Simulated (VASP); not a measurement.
Al3Cu2:

```
CELL_PARAMETERS angstrom
4.04727 0.00740 0.02004
-2.01722 3.48311 -0.01205
0.02445 -0.00286 4.98070
ATOMIC_POSITIONS crystal
Al 0.99914 0.99770 0.99621
Al 0.32394 0.61520 0.32464
Al 0.63611 0.32164 0.65240
Cu 0.29369 0.65587 0.85498
Cu 0.64885 0.29109 0.12956
```

Program: VASP 6.6.1. Alike in all runs: task single point; level r2SCAN; potentials or basis VASP PAW PBE potentials, release 64 (Al, Cu); no spin polarisation; cell as given; cutoff (eV) 520; smearing gaussian 0.1 eV.

Question: Order these runs on this cell by their pressure, lowest first.
A. k mesh 2 × 2 × 2
B. k mesh 4 × 4 × 2
C. k mesh 1 × 1 × 1

Answer: B (8.2 GPa), A (12.3 GPa), C (16.5 GPa).

Caveats: all runs use coarse meshes; the PAW data sets were made with another functional, which shifts forces and pressure a little.

Cost: 3 timed runs behind this (r2SCAN single point; inputs of 5 atoms) needed 16 to 88 s of wall time each, on one MPI rank of AMD EPYC 9R45 (Zen 5). Launch command of the longest: `mpirun -np 1 vasp_std > vasp.out`. The hosts were shared with other jobs.
